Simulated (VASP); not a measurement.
Runs of VASP 6.6.1 on AlP. The structure is that of space group F-43m (No. 216), or close to it. The cells are those of the table. 

```tsv
task	level	potentials or basis	cell	gap on the mesh (eV)	pressure (GPa)	relaxed volume (Å³/atom)
single point	PBE	VASP PAW PBE potentials, release 64 (P, Al)	a = 3.880 Å, angles 60.0°, 2 atoms	1.61	(d)	-
single point	LDA	VASP PAW LDA potentials, release 64 (P, Al)	a = 3.905 Å, angles 60.0°, 2 atoms	1.50	-3.9	-
relaxation of cell and atoms	PBEsol	VASP PAW PBE potentials, release 64 (P, Al)	relaxed from a = 3.854 Å, angles 60.0°, 2 atoms	1.45	0.0	20.47
single point	BLYP	VASP PAW PBE potentials, release 64 (P, Al)	a = 3.933 Å, angles 60.0°, 2 atoms	1.94	0.1	-
single point	LDA	VASP PAW LDA potentials, release 64 (P, Al)	a = 3.842 Å, angles 60.0°, 2 atoms	(a)	0.1	-
relaxation of cell and atoms	PBEsol	VASP PAW PBE potentials, release 64 (P, Al)	relaxed to 20 GPa from a = 3.854 Å, angles 60.0°, 2 atoms	(c)	20.0	-
single point	PBEsol	VASP PAW PBE potentials, release 64 (P, Al)	a = 3.747 Å, angles 60.0°, 2 atoms	1.25	(b)	-
relaxation of cell and atoms	BLYP	VASP PAW PBE potentials, release 64 (P, Al)	relaxed from a = 3.854 Å, angles 60.0°, 2 atoms	1.94	0.0	21.53
```

Alike in all rows: no spin polarisation; k mesh 8 × 8 × 8; cutoff (eV) 500; smearing fermi-dirac 0.05 eV.

Q: Fill in the values left out.

A: (a) 1.41; (b) 10.2; (c) 1.08; (d) 0.9.

Caveats: the PAW data sets were made with another functional, which shifts forces and pressure a little (some runs); the cell is relaxed towards a set pressure, so the enthalpy falls and the energy may rise (some runs).

A k mesh can miss the band edges.

Wall-clock times with 2 atoms in the input: LDA single point (2 runs), 5.1 to 7.7 s each; PBEsol single point, 8.6 s; PBE single point, 9.1 s; BLYP single point, 14 s; PBEsol cell relaxation (2 runs), 13 to 25 s each; BLYP cell relaxation, 34 s. They ran on one MPI rank of AMD EPYC 9R45 (Zen 5) or Intel Xeon Platinum 8375C (Ice Lake). Launch command: `mpirun -np 1 vasp_std > vasp.out`. This isn't a like-for-like benchmark. The hosts were shared with other jobs, which can slow a run.
